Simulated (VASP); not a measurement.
# TiO (P-6m2) in VASP: a series of runs

The runs below take TiO through single point, with PBEsol.

Everything below comes from runs of VASP 6.6.1. Logs are shortened: lines on timing, memory, paths and dates and some standing lists are left out, and cuts for length are marked.

### 1 The cell of the first run

The structure is hexagonal, space group P-6m2 (No. 187). The conventional cell has a = 3.031 Å, b = 3.031 Å, c = 3.238 Å, α = 90.00°, β = 90.00°, γ = 120.00°. Ti (site symmetry -6m2) has 6 O at 2.38 Å and 6 Ti at 3.03 Å within 3.1 Å. Within 3.1 Å of O (site symmetry -6m2) lie 6 Ti at 2.38 Å and 6 O at 3.03 Å.

### 2 Single point, PBEsol

The input, INCAR:

```
SYSTEM = TiO
PREC = Accurate ; ENCUT = 520
EDIFF = 1E-6 ; ISMEAR = 0
SIGMA = 0.1 ; LREAL = .False.
LASPH = .True. ; NELM = 60
ALGO = Normal ; ISIF = 2
LWAVE = .False. ; LCHARG = .False.
GGA = PS ; NBANDS = 16
```

The input, KPOINTS:

```
regular mesh
0
Gamma
  9 9 7
  0 0 0
```

The input, POSCAR:

```
TiO
1.0
    3.0309987015      0.0000000000      0.0000000000
   -1.5154993507      2.6249218743      0.0000000000
    0.0000000000      0.0000000000      3.2377000000
Ti O
1 1
Direct
    0.6666666667      0.3333333333      0.0000000000
    0.0000000000      0.0000000000      0.5000000000
```

Potentials or basis: VASP PAW PBE potentials, release 64 (Ti_sv, O).

On the command line:

```console
cat potpaw_PBE.64/Ti_sv/POTCAR potpaw_PBE.64/O/POTCAR > POTCAR
mpirun -np 1 vasp_std > vasp.out
```

OUTCAR:

```text
SYSTEM = TiO
   PREC = Accurate
   ENCUT = 520
   EDIFF = 1E-6
   ISMEAR = 0
   LREAL = .False.
   LASPH = .True.
   NELM = 60
   ISIF = 2
   GGA = PS

 ion  position               nearest neighbor table
   1  0.667  0.333  0.000-   2 2.38   2 2.38   2 2.38   2 2.38   2 2.38   2 2.38
   2  0.000  0.000  0.500-   1 2.38   1 2.38   1 2.38   1 2.38   1 2.38   1 2.38

  LATTYP: Found a hexagonal cell.
 ALAT       =     3.0309987015
 C/A-ratio  =     1.0681957727

  Lattice vectors:

 A1 = (   3.0309987015,   0.0000000000,   0.0000000000)
 A2 = (  -1.5154993507,   2.6249218743,   0.0000000000)
 A3 = (   0.0000000000,   0.0000000000,   3.2377000000)

Analysis of symmetry for initial positions (statically):
=====================================================================
 Subroutine PRICEL returns:
 Original cell was already a primitive cell.

 Routine SETGRP: Setting up the symmetry group for a
 hexagonal supercell.

 Subroutine GETGRP returns: Found 12 space group operations
 (whereof 12 operations were pure point group operations)
 out of a pool of 24 trial point group operations.

The static configuration has the point symmetry D_3h.

Analysis of symmetry for dynamics (positions and initial velocities):
=====================================================================
 Subroutine PRICEL returns:
 Original cell was already a primitive cell.

 Routine SETGRP: Setting up the symmetry group for a
 hexagonal supercell.

 Subroutine GETGRP returns: Found 12 space group operations
 (whereof 12 operations were pure point group operations)
 out of a pool of 24 trial point group operations.

The dynamic configuration has the point symmetry D_3h.

 Subroutine INISYM returns: Found 12 space group operations
 (whereof 12 operations are pure point group operations),
 and found     1 'primitive' translations

----------------------------------------------------------------------------------------

                                     Primitive cell

  volume of cell :      25.7596

  direct lattice vectors                    reciprocal lattice vectors
     3.030998702  0.000000000  0.000000000     0.329924259  0.190481860  0.000000000
    -1.515499351  2.624921874  0.000000000     0.000000000  0.380963719  0.000000000
     0.000000000  0.000000000  3.237700000     0.000000000  0.000000000  0.308861229

  length of vectors
     3.030998702  3.030998701  3.237700000     0.380963719  0.380963719  0.308861229

  position of ions in fractional coordinates (direct lattice)
     0.666666667  0.333333333  0.000000000
[... 75 lines left out ...]
   LASPH  =      T    aspherical Exc in radial PAW
   ENCUT  =  520.0 eV  38.22 Ry    6.18 a.u.   5.64  5.64  6.02*2*pi/ulx,y,z
   NELM   =     60;   NELMIN=  2; NELMDL= -5     # of ELM steps
   EDIFF  = 0.1E-05   stopping-criterion for ELM
   LREAL  =      F    real-space projection
   EDIFFG = 0.1E-04   stopping-criterion for IOM
   NSW    =      0    number of steps for IOM
   IBRION =     -1    ionic relax: 0-MD 1-quasi-New 2-CG
   NFREE  =      0    steps in history (QN), initial steepest desc. (CG)
   ISIF   =      2    stress and relaxation
   ISYM   =      2    0-nonsym 1-usesym 2-fastsym
   POTIM  = 0.5000    time-step for ionic-motion
   TEBEG  =    0.0;   TEEND  =   0.0 temperature during run
   PSTRESS=    0.0 pullay stress
   NELECT =      18.0000    total number of electrons
   NUPDOWN=      -1.0000    fix difference up-down
   EMIN   =  10.00;   EMAX   =-10.00  energy-range for DOS
   EFERMI =   0.00;   METHOD = LEGACY
   ISMEAR =     0;   SIGMA  =   0.10  broadening in eV -4-tet -1-fermi 0-gaus
   EFERMI_NEDOS =   21; number of points for ismear=-14 and -15
   IALGO  =     38    algorithm
   IMIX   =      4    mixing-type and parameters
     AMIX     =   0.40;   BMIX     =  1.00
     AMIX_MAG =   1.60;   BMIX_MAG =  1.00
  volume/ion in A,a.u.               =      12.88        86.92
  Fermi-wavevector in a.u.,A,eV,Ry     =   1.452734  2.745269 28.714224  2.110436
  Thomas-Fermi vector in A             =   2.570082
   LORBIT       =      0    0 simple, 1 ext, 2 COOP (PROOUT), +10 PAW based schemes
   GGA     = PS    functional components
   LHFCALC =     F    Hartree Fock is set to
   AEXX    =    0.0000 exact exchange contribution
   IVDW    =     0    specifies the selected vdW correction
   LEPSILON=     F    determine dielectric tensor
   LRPA    =     F    only Hartree local field effects (RPA)
 non-spin polarized calculation
 Gauss-broadening in eV      SIGMA  =   0.10
  energy-cutoff  :      520.00
  volume of cell :       25.76
 maximum number of plane-waves:       721
 NGX is ok and might be reduce to    24
   NGX = 11   NGY = 11   NGZ = 13

 number of electron      18.0000004 magnetization

 Free energy of the ion-electron system (eV)
  ---------------------------------------------------
  ext. energy  EPLUGINS =         0.00000000
  ---------------------------------------------------
  free energy    TOTEN  =       -17.55217727 eV

  energy without entropy =      -17.55137159  energy(sigma->0) =      -17.55177443

 E-fermi :   7.4542     XC(G=0): -11.5491

 val. band max:        7.4117246601   @ k =   0.0000   0.0000   0.4286
 cond. band min:       7.5428191528   @ k =   0.0000   0.0000   0.4286
 fundamental gap:      0.1310944927
 Fermi energy:         7.4541932110

 k-point     1 :       0.0000    0.0000    0.0000
  band No.  band energies     occupation
      1     -50.3506      2.00000
      2     -26.7506      2.00000
      3     -26.4174      2.00000
      4     -26.4174      2.00000
      5     -12.1331      2.00000
      6       2.9820      2.00000
[... 433 lines left out ...]
      3     -26.6737      2.00000
      4     -26.6509      2.00000
      5     -11.2800      2.00000
      6       1.6679      2.00000
[... 8 lines left out ...]
     15      16.6840      0.00000
     16      16.6998      0.00000

 [... further k-points ...]
[... 5 lines left out ...]
  --------------------------------------------------------------------------------------
  -------------------------------------------------------------------------------------
  Total       -5.4007381     -5.4007381     -8.6198550     -0.0000000      0.0000000     -0.0000000
  in kB     -335.9115684   -335.9115683   -536.1320962     -0.0000000      0.0000000     -0.0000000
  external PRESSURE =    -402.6517443 kB  Pullay stress =       0.0000000 kB

 VOLUME and BASIS-vectors are now :
 -----------------------------------------------------------------------------
  energy-cutoff  :      520.00
  volume of cell :       25.76
      direct lattice vectors                 reciprocal lattice vectors
     3.030998702  0.000000000  0.000000000     0.329924259  0.190481860  0.000000000
    -1.515499351  2.624921874  0.000000000     0.000000000  0.380963719  0.000000000
     0.000000000  0.000000000  3.237700000     0.000000000  0.000000000  0.308861229

 POSITION                                       TOTAL-FORCE (eV/Angst)
 -----------------------------------------------------------------------------------
      1.51550      0.87497      0.00000        -0.000000     -0.000000      0.000000
      0.00000      0.00000      1.61885         0.000000      0.000000      0.000000
 -----------------------------------------------------------------------------------
    total drift:                               -0.000000      0.000000      0.000000

  FREE ENERGIE OF THE ION-ELECTRON SYSTEM (eV)
  ---------------------------------------------------
  free  energy   TOTEN  =       -17.5521772723 eV

  energy  without entropy=      -17.5513715922  energy(sigma->0) =      -17.55177443
```

Wall time 7.6 s (1 thread of Intel Xeon 6975P-C (Granite Rapids), shared host); peak memory 0.14 GiB.

Results:

```yaml
Free_energy: -17.5522 eV
Pressure: -40.3 GPa
Band_gap_on_the_k_mesh: 0.13 eV, direct
```

Levels at points of the mesh, in eV from the valence-band top:
```
           k point  band 7  band 8  band 9  band 10  band 11  band 12
(0.00, 0.00, 0.00)   -3.80   -3.80   -2.34     0.56     1.03     1.03
```

Caveat: the PAW data sets were made with another functional, which shifts forces and pressure a little.

### 3 Single point, PBEsol

The input, INCAR:

```
PREC = Accurate
ENCUT = 520
EDIFF = 1E-6
ISMEAR = 0
SIGMA = 0.2
LREAL = False
LASPH = True
NELM = 60
ALGO = Normal
ISIF = 2
LWAVE = False
LCHARG = False
GGA = PS
NBANDS = 16
```

The input, KPOINTS:

```
regular mesh
0
Gamma
  9 9 7
```

POSCAR is that of step 2.

Potentials or basis: VASP PAW PBE potentials, release 64 (Ti_sv, O).

On the command line:

```console
cat potpaw_PBE.64/Ti_sv/POTCAR potpaw_PBE.64/O/POTCAR > POTCAR
mpirun -np 1 vasp_std > vasp.out
```

Wall time 6.9 s (1 thread of Intel Xeon 6975P-C (Granite Rapids), shared host); peak memory 0.15 GiB.

The run converged. Its results:

```yaml
Free_energy: -17.5535 eV
Pressure: -40.3 GPa
```

Stress tensor (GPa, compression positive):
```
-33.57   0.00   0.00
  0.00 -33.57   0.00
  0.00   0.00 -53.60
```

Levels at points of the mesh, in eV from the Fermi level:
| k point | band 6 | band 7 | band 8 | band 9 | band 10 | band 11 | band 12 | band 13 |
| --- | --- | --- | --- | --- | --- | --- | --- | --- |
| (0.00, 0.00, 0.00) | -4.42 | -3.79 | -3.79 | -2.33 | 0.57 | 1.04 | 1.04 | 1.48 |

Caveat: the PAW data sets were made with another functional, which shifts forces and pressure a little; semilocal functionals often make such compounds metallic where correlation or magnetic order opens a gap, which also shifts bond lengths.

### 4 Single point, PBEsol

Edit INCAR of step 3 so:

```diff
@@ -4,6 +4,6 @@
 ISMEAR = 0
-SIGMA = 0.2
+SIGMA = 0.4
 LREAL = False
 LASPH = True
-NELM = 60
+NELM = 100
 ALGO = Normal
```

The input, KPOINTS:

```
Automatic mesh
0
Gamma
  9 9 7
```

POSCAR is that of step 3.

On the command line:

```console
cat potpaw_PBE.64/Ti_sv/POTCAR potpaw_PBE.64/O/POTCAR > POTCAR
mpirun -np 1 vasp_std > vasp.out
```

Run time: 6.8 s. Hardware: 1 thread of Intel Xeon 6975P-C (Granite Rapids), shared host; peak memory 0.14 GiB.

The run converged. Its results:

```
Free energy : -17.5644 eV
Pressure    : -40.0 GPa
```

Stress tensor (GPa, compression positive):
```
-33.36   0.00   0.00
  0.00 -33.36   0.00
  0.00   0.00 -53.27
```

Levels at points of the mesh, in eV from the Fermi level:
```csv
k point,band 5,band 6,band 7,band 8,band 9,band 10,band 11,band 12,band 13,band 14
"(0.00, 0.00, 0.00)",-19.49,-4.37,-3.74,-3.74,-2.29,0.62,1.09,1.09,1.53,1.53
```

Caveat: the PAW data sets were made with another functional, which shifts forces and pressure a little; semilocal functionals often make such compounds metallic where correlation or magnetic order opens a gap, which also shifts bond lengths.

### 5 Single point, PBEsol

The input, INCAR:

```
SYSTEM = TiO
ALGO = Normal
EDIFF = 1E-6
ENCUT = 520
GGA = PS
ISIF = 2
ISMEAR = 0
LASPH = .True.
LCHARG = .False.
LREAL = .False.
LWAVE = .False.
NBANDS = 16
NELM = 100
PREC = Accurate
SIGMA = 0.1
```

The input, KPOINTS:

```
k-points
0
Gamma
  12 12 8
  0 0 0
```

POSCAR is that of step 4.

On the command line:

```console
cat potpaw_PBE.64/Ti_sv/POTCAR potpaw_PBE.64/O/POTCAR > POTCAR
mpirun -np 1 vasp_std > vasp.out
```

It took 12 s on 1 thread of Intel Xeon 6975P-C (Granite Rapids), shared host; peak memory 0.16 GiB.

Results (log left out):

```yaml
Free_energy: -17.5523 eV
Pressure: -40.3 GPa
```

Stress tensor (GPa, compression positive):
```
-33.59   0.00   0.00
  0.00 -33.59   0.00
  0.00   0.00 -53.64
```

Levels at points of the mesh, in eV from the Fermi level:
| k point | band 5 | band 6 | band 7 | band 8 | band 9 | band 10 | band 11 | band 12 | band 13 | band 14 |
| --- | --- | --- | --- | --- | --- | --- | --- | --- | --- | --- |
| (0.00, 0.00, 0.00) | -19.60 | -4.49 | -3.86 | -3.86 | -2.40 | 0.50 | 0.97 | 0.97 | 1.40 | 1.40 |
| (0.50, 0.00, 0.00) | -18.84 | -6.82 | -5.05 | -3.88 | -1.67 | 1.06 | 1.44 | 1.79 | 2.13 | 4.31 |
| (0.00, 0.00, 0.50) | -19.09 | -7.39 | -3.63 | -3.63 | 0.03 | 0.05 | 0.05 | 1.50 | 1.50 | 5.14 |
| (0.50, 0.00, 0.50) | -18.81 | -6.10 | -6.04 | -4.59 | -0.84 | 0.90 | 1.83 | 2.11 | 2.33 | 5.97 |

Caveat: the PAW data sets were made with another functional, which shifts forces and pressure a little; semilocal functionals often make such compounds metallic where correlation or magnetic order opens a gap, which also shifts bond lengths.

### 6 Single point, PBEsol

The input, INCAR:

```
PREC     = Accurate       # precision mode
ENCUT    = 520            # plane-wave cutoff, eV
EDIFF    = 1E-7           # SCF threshold, eV
ISMEAR   = 0              # smearing method
SIGMA    = 0.1            # smearing width, eV
LREAL    = F              # projectors in reciprocal space
LASPH    = T              # aspherical terms in the spheres
NELM     = 80             # most SCF steps
ALGO     = Normal         # electronic algorithm
ISIF     = 2              # what is computed and relaxed
LWAVE    = F              # write WAVECAR
LCHARG   = T              # write CHGCAR
GGA      = PS             # functional
LELF     = T              # ELF
LVHAR    = T            
NBANDS   = 16             # bands
```

The input, KPOINTS:

```
regular mesh
0
Gamma
  12 12 10
```

POSCAR is that of step 5.

Potentials or basis: VASP PAW PBE potentials, release 64 (Ti_sv, O).

On the command line:

```console
cat potpaw_PBE.64/Ti_sv/POTCAR potpaw_PBE.64/O/POTCAR > POTCAR
mpirun -np 1 vasp_std > vasp.out
```

Run time: 16 s. Hardware: 1 thread of Intel Xeon 6975P-C (Granite Rapids), shared host; peak memory 0.17 GiB.

It converged, with:

```yaml
Free_energy: -17.5523 eV
Pressure: -40.3 GPa
```

Stress tensor (GPa, compression positive):
```
-33.60   0.00   0.00
  0.00 -33.60   0.00
  0.00   0.00 -53.63
```

Levels at points of the mesh, in eV from the Fermi level:
| k point | band 5 | band 6 | band 7 | band 8 | band 9 | band 10 | band 11 | band 12 | band 13 | band 14 |
| --- | --- | --- | --- | --- | --- | --- | --- | --- | --- | --- |
| (0.00, 0.00, 0.00) | -19.60 | -4.48 | -3.85 | -3.85 | -2.40 | 0.51 | 0.98 | 0.98 | 1.41 | 1.41 |
| (0.50, 0.00, 0.00) | -18.84 | -6.81 | -5.05 | -3.87 | -1.66 | 1.06 | 1.44 | 1.79 | 2.14 | 4.31 |
| (0.00, 0.00, 0.50) | -19.09 | -7.39 | -3.62 | -3.62 | 0.03 | 0.06 | 0.06 | 1.50 | 1.50 | 5.15 |
| (0.50, 0.00, 0.50) | -18.80 | -6.09 | -6.04 | -4.58 | -0.83 | 0.91 | 1.84 | 2.11 | 2.34 | 5.98 |

Caveat: the PAW data sets were made with another functional, which shifts forces and pressure a little; semilocal functionals often make such compounds metallic where correlation or magnetic order opens a gap, which also shifts bond lengths.

### 7 Overview

| k mesh | smearing | pressure (GPa) |
| --- | --- | --- |
| 9 × 9 × 7 | gaussian 0.1 eV | -40.3 |
| 9 × 9 × 7 | gaussian 0.2 eV | -40.3 |
| 9 × 9 × 7 | gaussian 0.4 eV | -40.0 |
| 12 × 12 × 8 | gaussian 0.1 eV | -40.3 |
| 12 × 12 × 10 | gaussian 0.1 eV | -40.3 |

Alike in all rows: task single point; level PBEsol; potentials or basis VASP PAW PBE potentials, release 64 (Ti_sv, O); no spin polarisation; cell as given; cutoff (eV) 520.

Caveats: the PAW data sets were made with another functional, which shifts forces and pressure a little; semilocal functionals often make such compounds metallic where correlation or magnetic order opens a gap, which also shifts bond lengths (some runs).

Total energies depend on the potentials used, so only differences within one code and one set of settings carry meaning.
